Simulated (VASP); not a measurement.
# TaN (P-6m2) in VASP: a series of runs

The runs below take TaN through electric field gradients, with PBEsol.

Program: VASP 6.6.1. These are calculated values, not measurements. Logs are shortened: lines on timing, memory, paths and dates and some standing lists are left out, and cuts for length are marked.

## 1. The cell of the first run

It takes space group P-6m2 (No. 187, hexagonal). The conventional cell has a = 2.938 Å, b = 2.938 Å, c = 2.825 Å, α = 90.00°, β = 90.00°, γ = 120.00°. Within 3.0 Å of Ta (site symmetry -6m2) lie 6 N at 2.21 Å and 8 Ta at 2.83 to 2.94 Å. N (site symmetry -6m2) has 6 Ta at 2.21 Å and 8 N at 2.83 to 2.94 Å within 3.0 Å.

## 2. Electric field gradients, PBEsol (zz strain of -2 %)

File INCAR:

```
PREC = Accurate
ENCUT = 520
EDIFF = 1E-8
ISMEAR = -1
SIGMA = 0.02
LREAL = False
LASPH = True
NELM = 120
ALGO = Normal
ISIF = 2
LWAVE = False
LCHARG = False
GGA = PS
LEFG = True
NBANDS = 15
GGA_COMPAT = False
```

File KPOINTS:

```
Automatic mesh
0
Gamma
  12 12 10
```

File POSCAR:

```
TaN
1.0
    2.9379988584      0.0000000000      0.0000000000
   -1.4689994292      2.5443816477      0.0000000000
    0.0000000000      0.0000000000      2.8253400000
Ta N
1 1
Direct
    0.3333333333      0.6666666667      0.5000000000
    0.0000000000      0.0000000000      0.0000000000
```

Potentials or basis: VASP PAW PBE potentials, release 64 (Ta_pv, N).

On the command line:

```console
cat potpaw_PBE.64/Ta_pv/POTCAR potpaw_PBE.64/N/POTCAR > POTCAR
mpirun -np 1 vasp_std > vasp.out
```

OUTCAR:

```text
PREC = Accurate
   ENCUT = 520
   EDIFF = 1E-8
   ISMEAR = -1
   LREAL = False
   LASPH = True
   NELM = 120
   ISIF = 2
   GGA = PS

 ion  position               nearest neighbor table
   1  0.333  0.667  0.500-   2 2.21   2 2.21   2 2.21   2 2.21   2 2.21   2 2.21
   2  0.000  0.000  0.000-   1 2.21   1 2.21   1 2.21   1 2.21   1 2.21   1 2.21

  LATTYP: Found a hexagonal cell.
 ALAT       =     2.9379988584
 C/A-ratio  =     0.9616545602

  Lattice vectors:

 A1 = (   2.9379988584,   0.0000000000,   0.0000000000)
 A2 = (  -1.4689994292,   2.5443816477,   0.0000000000)
 A3 = (   0.0000000000,   0.0000000000,   2.8253400000)

Analysis of symmetry for initial positions (statically):
=====================================================================
 Subroutine PRICEL returns:
 Original cell was already a primitive cell.

 Routine SETGRP: Setting up the symmetry group for a
 hexagonal supercell.

 Subroutine GETGRP returns: Found 12 space group operations
 (whereof 12 operations were pure point group operations)
 out of a pool of 24 trial point group operations.

The static configuration has the point symmetry D_3h.

Analysis of symmetry for dynamics (positions and initial velocities):
=====================================================================
 Subroutine PRICEL returns:
 Original cell was already a primitive cell.

 Routine SETGRP: Setting up the symmetry group for a
 hexagonal supercell.

 Subroutine GETGRP returns: Found 12 space group operations
 (whereof 12 operations were pure point group operations)
 out of a pool of 24 trial point group operations.

The dynamic configuration has the point symmetry D_3h.

 Subroutine INISYM returns: Found 12 space group operations
 (whereof 12 operations are pure point group operations),
 and found     1 'primitive' translations

----------------------------------------------------------------------------------------

                                     Primitive cell

  volume of cell :      21.1205

  direct lattice vectors                    reciprocal lattice vectors
     2.937998858  0.000000000  0.000000000     0.340367729  0.196511400  0.000000000
    -1.468999429  2.544381648  0.000000000     0.000000000  0.393022800  0.000000000
[... 137 lines left out ...]
 fundamental gap:      0.1160745063
 Fermi energy:         8.3913732872

 k-point     1 :       0.0000    0.0000    0.0000
  band No.  band energies     occupation
      1     -26.3513      2.00000
      2     -26.1585      2.00000
      3     -26.1585      2.00000
      4      -9.6052      2.00000
      5       3.4942      2.00000
      6       3.4942      2.00000
      7       4.0317      2.00000
      8       5.5056      2.00000
      9      10.5124      0.00000
     10      12.1179      0.00000
     11      12.1179      0.00000
     12      12.4545      0.00000
     13      12.4545      0.00000
     14      21.4839      0.00000
[... 401 lines left out ...]
      2     -26.3454      2.00000
      3     -26.3281      2.00000
      4      -7.8036      2.00000
      5       0.5757      2.00000
      6       3.3070      2.00000
      7       4.4760      2.00000
      8       5.5475      2.00000
      9      11.0539      0.00000
     10      11.3498      0.00000
     11      13.0493      0.00000
     12      13.4938      0.00000
     13      15.6062      0.00000
     14      21.4952      0.00000
     15      21.8305      0.00000

 [... further k-points ...]

------------------------ aborting loop because EDIFF is reached ----------------------------------------

  FORCE on cell =-STRESS in cart. coord.  units (eV):
  Direction    XX          YY          ZZ          XY          YZ          ZX
  --------------------------------------------------------------------------------------
  -------------------------------------------------------------------------------------
  Total       -0.1104604     -0.1104604      1.7786738      0.0000000     -0.0000000     -0.0000000
  in kB       -8.3793967     -8.3793967    134.9280678      0.0000000     -0.0000000     -0.0000000
  external PRESSURE =      39.3897581 kB  Pullay stress =       0.0000000 kB

 VOLUME and BASIS-vectors are now :
 -----------------------------------------------------------------------------
  energy-cutoff  :      520.00
  volume of cell :       21.12
      direct lattice vectors                 reciprocal lattice vectors
     2.937998858  0.000000000  0.000000000     0.340367729  0.196511400  0.000000000
    -1.468999429  2.544381648  0.000000000     0.000000000  0.393022800  0.000000000
     0.000000000  0.000000000  2.825340000     0.000000000  0.000000000  0.353939703

 POSITION                                       TOTAL-FORCE (eV/Angst)
 -----------------------------------------------------------------------------------
     -0.00000      1.69625      1.41267         0.000000      0.000000      0.000000
      0.00000      0.00000      0.00000         0.000000      0.000000      0.000000
 -----------------------------------------------------------------------------------
    total drift:                                0.000000     -0.000000     -0.000000

  FREE ENERGIE OF THE ION-ELECTRON SYSTEM (eV)
  ---------------------------------------------------
  free  energy   TOTEN  =       -23.7907630073 eV

  energy  without entropy=      -23.7906917634  energy(sigma->0) =      -23.79072739

 Electric field gradients (V/A^2)
---------------------------------------------------------------------
 ion       V_xx      V_yy      V_zz      V_xy      V_xz      V_yz
---------------------------------------------------------------------
   1      -1.659    -1.658     3.317     0.000     0.000    -0.000
   2       1.710     1.711    -3.422     0.001    -0.000     0.000
---------------------------------------------------------------------

 Electric field gradients after diagonalization (V/A^2)
 (convention: |V_zz| > |V_xx| > |V_yy|)
----------------------------------------------------------------------
 ion       V_xx      V_yy      V_zz     asymmetry (V_yy - V_xx)/ V_zz
----------------------------------------------------------------------
   1      -1.659    -1.658     3.317       0.000
   2       1.712     1.710    -3.422       0.001
----------------------------------------------------------------------

           NMR quadrupolar parameters

 Cq : quadrupolar parameter    Cq=e*Q*V_zz/h
 eta: asymmetry parameters     (V_yy - V_xx)/ V_zz
 Q  : nuclear electric quadrupole moment in mb (millibarn)
----------------------------------------------------------------------
 ion       Cq(MHz)       eta       Q (mb)
----------------------------------------------------------------------
   1       0.008       0.000       1.000
   2      -0.008       0.001       1.000
----------------------------------------------------------------------
```

Run time: 37 s. Hardware: 1 thread of Intel Xeon 8481C, shared host; peak memory 0.17 GiB.

What came out:

```yaml
Free_energy: -23.7908 eV
Pressure: 3.9 GPa
Band_gap_on_the_k_mesh: zero (bands 8 and 9 overlap by 0.46 eV)
Largest_electric_field_gradient_by_atom: Ta +3.3; N -3.4 V/Å²
```

Stress tensor (GPa, compression positive):
```
-0.84  0.00  0.00
 0.00 -0.84  0.00
 0.00  0.00 13.49
```

Electric field gradients, principal values (V/Å²):
| atom | least | middle | greatest (by size) |
| --- | --- | --- | --- |
| 1 Ta | -1.658 | -1.659 | 3.317 |
| 2 N | 1.710 | 1.712 | -3.422 |

Caveat: the cell differs from its parent crystal (zz strain of -2 %); the stress differs along the axes, from -1 to 13 GPa; without QUAD_EFG the Cq values of the log hold for a quadrupole moment of 1 mb, not for the nuclei; the PAW data sets were made with another functional, which shifts forces and pressure a little; spin-orbit coupling is left out, which moves the levels of the heavy elements.

## 3. Electric field gradients, PBEsol (zz strain of -1 %)

File INCAR:

```
SYSTEM = TaN
ALGO = Normal
EDIFF = 1E-8
ENCUT = 520
GGA = PS
GGA_COMPAT = .FALSE.
ISIF = 2
ISMEAR = -1
LASPH = .TRUE.
LCHARG = .FALSE.
LEFG = .TRUE.
LREAL = .FALSE.
LWAVE = .FALSE.
NBANDS = 15
NELM = 120
PREC = Accurate
SIGMA = 0.02
```

File KPOINTS:

```
k-points
0
G
  12 12 10
  0 0 0
```

Edit POSCAR of step 2 so:

```diff
@@ -4,3 +4,3 @@
    -1.4689994292      2.5443816477      0.0000000000
-    0.0000000000      0.0000000000      2.8253400000
+    0.0000000000      0.0000000000      2.8541700000
 Ta N
```

Potentials or basis: VASP PAW PBE potentials, release 64 (Ta_pv, N).

On the command line:

```console
cat potpaw_PBE.64/Ta_pv/POTCAR potpaw_PBE.64/N/POTCAR > POTCAR
mpirun -np 1 vasp_std > vasp.out
```

OUTCAR:

```text
SYSTEM = TaN
   EDIFF = 1E-8
   ENCUT = 520
   GGA = PS
   ISIF = 2
   ISMEAR = -1
   LASPH = .TRUE.
   LREAL = .FALSE.
   NELM = 120
   PREC = Accurate

 ion  position               nearest neighbor table
   1  0.333  0.667  0.500-   2 2.22   2 2.22   2 2.22   2 2.22   2 2.22   2 2.22
   2  0.000  0.000  0.000-   1 2.22   1 2.22   1 2.22   1 2.22   1 2.22   1 2.22

  LATTYP: Found a hexagonal cell.
 ALAT       =     2.9379988584
 C/A-ratio  =     0.9714673618

  Lattice vectors:

 A1 = (   2.9379988584,   0.0000000000,   0.0000000000)
 A2 = (  -1.4689994292,   2.5443816477,   0.0000000000)
 A3 = (   0.0000000000,   0.0000000000,   2.8541700000)

Analysis of symmetry for initial positions (statically):
=====================================================================
 Subroutine PRICEL returns:
 Original cell was already a primitive cell.

 Routine SETGRP: Setting up the symmetry group for a
 hexagonal supercell.
[... 621 lines left out ...]
  volume of cell :       21.34
      direct lattice vectors                 reciprocal lattice vectors
     2.937998858  0.000000000  0.000000000     0.340367729  0.196511400  0.000000000
    -1.468999429  2.544381648  0.000000000     0.000000000  0.393022800  0.000000000
     0.000000000  0.000000000  2.854170000     0.000000000  0.000000000  0.350364554

 POSITION                                       TOTAL-FORCE (eV/Angst)
 -----------------------------------------------------------------------------------
     -0.00000      1.69625      1.42708        -0.000000      0.000000      0.000000
      0.00000      0.00000      0.00000         0.000000     -0.000000      0.000000
 -----------------------------------------------------------------------------------
    total drift:                                0.000000     -0.000000     -0.000000

  FREE ENERGIE OF THE ION-ELECTRON SYSTEM (eV)
  ---------------------------------------------------
  free  energy   TOTEN  =       -23.8029038372 eV

  energy  without entropy=      -23.8028106988  energy(sigma->0) =      -23.80285727

 Electric field gradients (V/A^2)
---------------------------------------------------------------------
 ion       V_xx      V_yy      V_zz      V_xy      V_xz      V_yz
---------------------------------------------------------------------
   1      -5.723    -5.723    11.445     0.000     0.000    -0.000
   2       0.756     0.757    -1.513     0.001    -0.000     0.000
---------------------------------------------------------------------

 Electric field gradients after diagonalization (V/A^2)
 (convention: |V_zz| > |V_xx| > |V_yy|)
----------------------------------------------------------------------
 ion       V_xx      V_yy      V_zz     asymmetry (V_yy - V_xx)/ V_zz
----------------------------------------------------------------------
   1      -5.723    -5.722    11.445       0.000
   2       0.758     0.755    -1.513       0.002
----------------------------------------------------------------------

           NMR quadrupolar parameters

 Cq : quadrupolar parameter    Cq=e*Q*V_zz/h
 eta: asymmetry parameters     (V_yy - V_xx)/ V_zz
 Q  : nuclear electric quadrupole moment in mb (millibarn)
----------------------------------------------------------------------
 ion       Cq(MHz)       eta       Q (mb)
----------------------------------------------------------------------
   1       0.028       0.000       1.000
   2      -0.004       0.002       1.000
----------------------------------------------------------------------
```

Wall time 26 s (1 thread of Intel Xeon 8481C, shared host); peak memory 0.17 GiB.

What came out:

| Quantity | Value |
| --- | --- |
| Free energy | -23.8029 eV |
| Pressure | -0.2 GPa |
| Band gap on the k mesh | zero (bands 8 and 9 overlap by 0.48 eV) |
| Largest electric field gradient by atom | Ta +11.4; N -1.5 V/Å² |

Electric field gradients, principal values (V/Å²):
```csv
atom,least,middle,greatest (by size)
1 Ta,-5.722,-5.723,11.445
2 N,0.755,0.758,-1.513
```

Caveat: the cell differs from its parent crystal (zz strain of -1 %); the stress differs along the axes, from -3 to 4 GPa; without QUAD_EFG the Cq values of the log hold for a quadrupole moment of 1 mb, not for the nuclei; the PAW data sets were made with another functional, which shifts forces and pressure a little; spin-orbit coupling is left out, which moves the levels of the heavy elements.

The gap in the log of VASP goes by the Fermi energy; the results here count the filled bands.